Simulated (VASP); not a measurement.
# Bi2Te2O3 (P-3m1) in VASP: single point with PBE

Aim: the single point of Bi2Te2O3 with PBE.

All numbers are computed with VASP 6.6.1; they aren't measurements. Logs are shortened: lines on timing, memory, paths and dates and some standing lists are left out, and cuts for length are marked.

## Step 1: The cell of the first run

Symmetry: P-3m1, No. 164, trigonal system. The conventional cell has a = 3.642 Å, b = 3.642 Å, c = 14.455 Å, α = 90.00°, β = 90.00°, γ = 120.00°. Bi (site symmetry 3m) has 6 O at 2.30 to 2.64 Å within 3.0 Å. Within 3.5 Å of Te (site symmetry 3m) lie 1 Te at 2.62 Å. Within 3.0 Å of O (site symmetry 3m) lie 3 Bi at 2.30 Å. Within 3.5 Å of O (site symmetry -3m) lie 6 Bi at 2.64 Å and 6 O at 3.29 Å.

## Step 2: Single point, PBE

Input file INCAR:

```
PREC = Accurate
ENCUT = 520
EDIFF = 1E-6
ISMEAR = 0
SIGMA = 0.1
LREAL = False
LASPH = True
NELM = 60
ALGO = Normal
ISIF = 2
LWAVE = False
LCHARG = False
GGA = PE
NBANDS = 39
```

Input file KPOINTS:

```
regular mesh
0
Gamma
  12 12 2
```

Input file POSCAR:

```
Bi2Te2O3
1.0
    3.6418842837      0.0000000000      0.0000000000
   -1.8209421419      3.1539643073      0.0000000000
    0.0000000000      0.0000000000     14.4547351563
Bi Te O
2 2 3
Direct
    0.3333333333      0.6666666667      0.1100147288
    0.6666666667      0.3333333333      0.8899852712
    0.0000000000      0.0000000000      0.4092683891
    0.0000000000      0.0000000000      0.5907316109
    0.6666666667      0.3333333333      0.1751541668
    0.3333333333      0.6666666667      0.8248458332
    0.0000000000      0.0000000000      0.0000000000
```

Potentials or basis: VASP PAW PBE potentials, release 64 (Bi_d, Te, O).

Command:

```
cat potpaw_PBE.64/Bi_d/POTCAR potpaw_PBE.64/Te/POTCAR potpaw_PBE.64/O/POTCAR > POTCAR
mpirun -np 1 vasp_std > vasp.out
```

OUTCAR:

```text
PREC = Accurate
   ENCUT = 520
   EDIFF = 1E-6
   ISMEAR = 0
   LREAL = False
   LASPH = True
   NELM = 60
   ISIF = 2
   GGA = PE

 ion  position               nearest neighbor table
   1  0.333  0.667  0.110-   5 2.30   5 2.30   5 2.30   7 2.64   7 2.64   7 2.64   2 3.81   2 3.81
                             2 3.81
   2  0.667  0.333  0.890-   6 2.30   6 2.30   6 2.30   7 2.64   7 2.64   7 2.64   1 3.81   1 3.81
                             1 3.81
   3  0.000  0.000  0.409-   4 2.62
   4  0.000  0.000  0.591-   3 2.62
   5  0.667  0.333  0.175-   1 2.30   1 2.30   1 2.30
   6  0.333  0.667  0.825-   2 2.30   2 2.30   2 2.30
   7  0.000  0.000  0.000-   1 2.64   2 2.64   2 2.64   1 2.64   2 2.64   1 2.64

  LATTYP: Found a hexagonal cell.
 ALAT       =     3.6418842837
 C/A-ratio  =     3.9690264792

  Lattice vectors:

 A1 = (   3.6418842837,   0.0000000000,   0.0000000000)
 A2 = (  -1.8209421419,   3.1539643073,   0.0000000000)
 A3 = (   0.0000000000,   0.0000000000,  14.4547351563)

Analysis of symmetry for initial positions (statically):
=====================================================================
 Subroutine PRICEL returns:
 Original cell was already a primitive cell.

 Routine SETGRP: Setting up the symmetry group for a
 hexagonal supercell.

 Subroutine GETGRP returns: Found 12 space group operations
 (whereof 12 operations were pure point group operations)
 out of a pool of 24 trial point group operations.

The static configuration has the point symmetry D_3d.

Analysis of symmetry for dynamics (positions and initial velocities):
=====================================================================
 Subroutine PRICEL returns:
 Original cell was already a primitive cell.

 Routine SETGRP: Setting up the symmetry group for a
 hexagonal supercell.

 Subroutine GETGRP returns: Found 12 space group operations
 (whereof 12 operations were pure point group operations)
 out of a pool of 24 trial point group operations.

The dynamic configuration has the point symmetry D_3d.

 Subroutine INISYM returns: Found 12 space group operations
 (whereof 12 operations are pure point group operations),
 and found     1 'primitive' translations

----------------------------------------------------------------------------------------

                                     Primitive cell

  volume of cell :     166.0325

  direct lattice vectors                    reciprocal lattice vectors
     3.641884284  0.000000000  0.000000000     0.274583134  0.158530646  0.000000000
    -1.820942142  3.153964307  0.000000000     0.000000000  0.317061293  0.000000000
     0.000000000  0.000000000 14.454735156     0.000000000  0.000000000  0.069181482

  length of vectors
     3.641884284  3.641884284 14.454735156     0.317061293  0.317061293  0.069181482

  position of ions in fractional coordinates (direct lattice)
     0.333333333  0.666666667  0.110014729
     0.666666667  0.333333333  0.889985271
     0.000000000  0.000000000  0.409268389
     0.000000000  0.000000000  0.590731611
     0.666666667  0.333333333  0.175154167
     0.333333333  0.666666667  0.824845833
     0.000000000  0.000000000  0.000000000

  ion indices of the primitive-cell ions
   primitive index   ion index
                 1           1
                 2           2
                 3           3
                 4           4
                 5           5
                 6           6
                 7           7

----------------------------------------------------------------------------------------

 KPOINTS: regular mesh

Automatic generation of k-mesh.
 Grid dimensions read from file:
 generate k-points for:   12   12    2

 Generating k-lattice:

  Cartesian coordinates                     Fractional coordinates (reciprocal lattice)
     0.022881928  0.013210887  0.000000000     0.083333333  0.000000000  0.000000000
     0.000000000  0.026421774  0.000000000     0.000000000  0.083333333  0.000000000
     0.000000000  0.000000000  0.034590741     0.000000000  0.000000000  0.500000000

  Length of vectors
     0.026421774  0.026421774  0.034590741

  Shift w.r.t. Gamma in fractional coordinates (k-lattice)
     0.000000000  0.000000000  0.000000000

 Subroutine IBZKPT returns following result:
 ===========================================

 Found     38 irreducible k-points:

 Following reciprocal coordinates:
            Coordinates               Weight
  0.000000  0.000000  0.000000      1.000000
  0.083333  0.000000  0.000000      6.000000
  0.166667 -0.000000  0.000000      6.000000
  0.250000  0.000000  0.000000      6.000000
  0.333333 -0.000000  0.000000      6.000000
  0.416667 -0.000000  0.000000      6.000000
[... 16 lines left out ...]
  0.250000  0.000000  0.500000      6.000000
  0.333333 -0.000000  0.500000      6.000000
 [... further k-points ...]
   k-points           NKPTS =     38   k-points in BZ     NKDIM =     38   number of bands    NBANDS=     39
   number of dos      NEDOS =    301   number of ions     NIONS =      7
   total plane-waves  NPLWV =  84672
   dimension x,y,z NGX =    28 NGY =   28 NGZ =  108
   dimension x,y,z NGXF=    56 NGYF=   56 NGZF=  216
   ions per type =               2   2   3
   NGX,Y,Z   is equivalent  to a cutoff of  12.78, 12.78, 12.42 a.u.
   NGXF,Y,Z  is equivalent  to a cutoff of  25.56, 25.56, 24.84 a.u.
 SYSTEM =  unknown system
   PREC   = accura    normal or accurate (medium, high low for compatibility)
   ISTART =      0    job   : 0-new  1-cont  2-samecut
   ICHARG =      2    charge: 1-file 2-atom 10-const
   ISPIN  =      1    spin polarized calculation?
   LNONCOLLINEAR =      F non collinear calculations
   LSORBIT =      F    spin-orbit coupling
   LASPH  =      T    aspherical Exc in radial PAW
   ENCUT  =  520.0 eV  38.22 Ry    6.18 a.u.   6.77  6.77 26.88*2*pi/ulx,y,z
   NELM   =     60;   NELMIN=  2; NELMDL= -5     # of ELM steps
   EDIFF  = 0.1E-05   stopping-criterion for ELM
   LREAL  =      F    real-space projection
   EDIFFG = 0.1E-04   stopping-criterion for IOM
   NSW    =      0    number of steps for IOM
   IBRION =     -1    ionic relax: 0-MD 1-quasi-New 2-CG
   NFREE  =      0    steps in history (QN), initial steepest desc. (CG)
   ISIF   =      2    stress and relaxation
   ISYM   =      2    0-nonsym 1-usesym 2-fastsym
   POTIM  = 0.5000    time-step for ionic-motion
   TEBEG  =    0.0;   TEEND  =   0.0 temperature during run
   PSTRESS=    0.0 pullay stress
   NELECT =      60.0000    total number of electrons
   NUPDOWN=      -1.0000    fix difference up-down
   EMIN   =  10.00;   EMAX   =-10.00  energy-range for DOS
   EFERMI =   0.00;   METHOD = LEGACY
   ISMEAR =     0;   SIGMA  =   0.10  broadening in eV -4-tet -1-fermi 0-gaus
   EFERMI_NEDOS =   21; number of points for ismear=-14 and -15
   IALGO  =     38    algorithm
   IMIX   =      4    mixing-type and parameters
     AMIX     =   0.40;   BMIX     =  1.00
     AMIX_MAG =   1.60;   BMIX_MAG =  1.00
  volume/ion in A,a.u.               =      23.72       160.06
  Fermi-wavevector in a.u.,A,eV,Ry     =   1.166078  2.203568 18.500354  1.359738
  Thomas-Fermi vector in A             =   2.302596
   LORBIT       =      0    0 simple, 1 ext, 2 COOP (PROOUT), +10 PAW based schemes
   GGA     = PE    functional components
   LHFCALC =     F    Hartree Fock is set to
   AEXX    =    0.0000 exact exchange contribution
   IVDW    =     0    specifies the selected vdW correction
   LEPSILON=     F    determine dielectric tensor
   LRPA    =     F    only Hartree local field effects (RPA)
 non-spin polarized calculation
 Gauss-broadening in eV      SIGMA  =   0.10
  energy-cutoff  :      520.00
  volume of cell :      166.03
 maximum number of plane-waves:      4500
 NGX is ok and might be reduce to    28

 number of electron      59.9999986 magnetization

 Free energy of the ion-electron system (eV)
  ---------------------------------------------------
  ext. energy  EPLUGINS =         0.00000000
  ---------------------------------------------------
  free energy    TOTEN  =       -33.48047105 eV

  energy without entropy =      -33.47067166  energy(sigma->0) =      -33.47557136

 E-fermi :   5.5639     XC(G=0):  -9.2815

 val. band max:        5.5602499863   @ k =   0.0833   0.0000   0.0000
 cond. band min:       5.6155466635   @ k =   0.0833   0.0833   0.5000
 fundamental gap:      0.0552966772
 Fermi energy:         5.5639038553

 k-point     1 :       0.0000    0.0000    0.0000
  band No.  band energies     occupation
      1     -18.2217      2.00000
      2     -18.2172      2.00000
      3     -18.1285      2.00000
      4     -18.1285      2.00000
      5     -18.1251      2.00000
      6     -18.1251      2.00000
[... 31 lines left out ...]
     38      10.2776      0.00000
     39      11.0908      0.00000

 k-point     2 :       0.0833    0.0000    0.0000
  band No.  band energies     occupation
      1     -18.2195      2.00000
      2     -18.2146      2.00000
      3     -18.1346      2.00000
      4     -18.1264      2.00000
      5     -18.1217      2.00000
      6     -18.1185      2.00000
[... 31 lines left out ...]
     38      10.3030      0.00000
     39      11.5257      0.00000

 k-point     3 :       0.1667   -0.0000    0.0000
  band No.  band energies     occupation
      1     -18.2198      2.00000
      2     -18.2130      2.00000
      3     -18.1467      2.00000
      4     -18.1362      2.00000
      5     -18.1216      2.00000
      6     -18.1103      2.00000
[... 832 lines left out ...]
 k-point    23 :       0.2500    0.0000    0.5000
  band No.  band energies     occupation
      1     -18.2421      2.00000
      2     -18.2250      2.00000
      3     -18.1578      2.00000
      4     -18.1438      2.00000
      5     -18.1229      2.00000
      6     -18.1142      2.00000
[... 31 lines left out ...]
     38      10.4695      0.00000
     39      11.1707      0.00000

 k-point    24 :       0.3333   -0.0000    0.5000
  band No.  band energies     occupation
      1     -18.2790      2.00000
      2     -18.2496      2.00000
      3     -18.1710      2.00000
      4     -18.1348      2.00000
      5     -18.1228      2.00000
      6     -18.1197      2.00000
[... 31 lines left out ...]
     38      10.5987      0.00000
     39      10.6252      0.00000

 [... further k-points ...]

------------------------ aborting loop because EDIFF is reached ----------------------------------------

  FORCE on cell =-STRESS in cart. coord.  units (eV):
  Direction    XX          YY          ZZ          XY          YZ          ZX
  --------------------------------------------------------------------------------------
  -------------------------------------------------------------------------------------
  Total        0.1055535      0.1055535      0.0534331     -0.0000000     -0.0000000      0.0000000
  in kB        1.0185688      1.0185688      0.5156179     -0.0000000     -0.0000000      0.0000000
  external PRESSURE =       0.8509185 kB  Pullay stress =       0.0000000 kB

 VOLUME and BASIS-vectors are now :
 -----------------------------------------------------------------------------
  energy-cutoff  :      520.00
  volume of cell :      166.03
      direct lattice vectors                 reciprocal lattice vectors
     3.641884284  0.000000000  0.000000000     0.274583134  0.158530646  0.000000000
    -1.820942142  3.153964307  0.000000000     0.000000000  0.317061293  0.000000000
     0.000000000  0.000000000 14.454735156     0.000000000  0.000000000  0.069181482

 POSITION                                       TOTAL-FORCE (eV/Angst)
 -----------------------------------------------------------------------------------
     -0.00000      2.10264      1.59023         0.000000      0.000000     -0.011909
      1.82094      1.05132     12.86450         0.000000      0.000000      0.011909
      0.00000      0.00000      5.91587         0.000000      0.000000     -0.009627
      0.00000      0.00000      8.53887        -0.000000     -0.000000      0.009627
      1.82094      1.05132      2.53181         0.000000      0.000000      0.022932
     -0.00000      2.10264     11.92293        -0.000000     -0.000000     -0.022932
      0.00000      0.00000      0.00000        -0.000000      0.000000      0.000000
 -----------------------------------------------------------------------------------
    total drift:                                0.000000     -0.000000     -0.000000

  FREE ENERGIE OF THE ION-ELECTRON SYSTEM (eV)
  ---------------------------------------------------
  free  energy   TOTEN  =       -33.4804710541 eV

  energy  without entropy=      -33.4706716590  energy(sigma->0) =      -33.47557136
```

It took 2.3 min on 1 thread of AMD EPYC 9R45 (Zen 5), shared host; peak memory 0.38 GiB.

Results:

```
Free energy            : -33.4805 eV
Pressure               : 0.1 GPa
Largest force          : 0.023 eV/Å
Band gap on the k mesh : zero (bands 30 and 31 overlap by 2.16 eV)
```

Forces on the atoms (eV/Å):
```
Bi   0.000  0.000 -0.012
Bi   0.000  0.000  0.012
Te   0.000  0.000 -0.010
Te   0.000  0.000  0.010
O    0.000  0.000  0.023
O    0.000  0.000 -0.023
O    0.000  0.000  0.000
```

Levels at points of the mesh, in eV from the Fermi level:
| k point | band 28 | band 29 | band 30 | band 31 | band 32 | band 33 |
| --- | --- | --- | --- | --- | --- | --- |
| (0.00, 0.00, 0.00) | -0.66 | 0.59 | 0.59 | 1.02 | 2.48 | 2.48 |
| (0.50, 0.00, 0.00) | -2.69 | -1.42 | -0.83 | 0.32 | 1.05 | 2.40 |
| (0.00, 0.00, 0.50) | -0.67 | 0.59 | 0.59 | 1.15 | 2.46 | 2.48 |
| (0.50, 0.00, 0.50) | -2.67 | -1.38 | -0.83 | 0.27 | 1.05 | 2.47 |

Caveat: spin-orbit coupling is left out, which moves the levels of the heavy elements; this functional lacks dispersion, which binds layers or chains, so the pressure and a relaxed spacing across them are unreliable.

The gap in the log of VASP goes by the Fermi energy; the results here count the filled bands.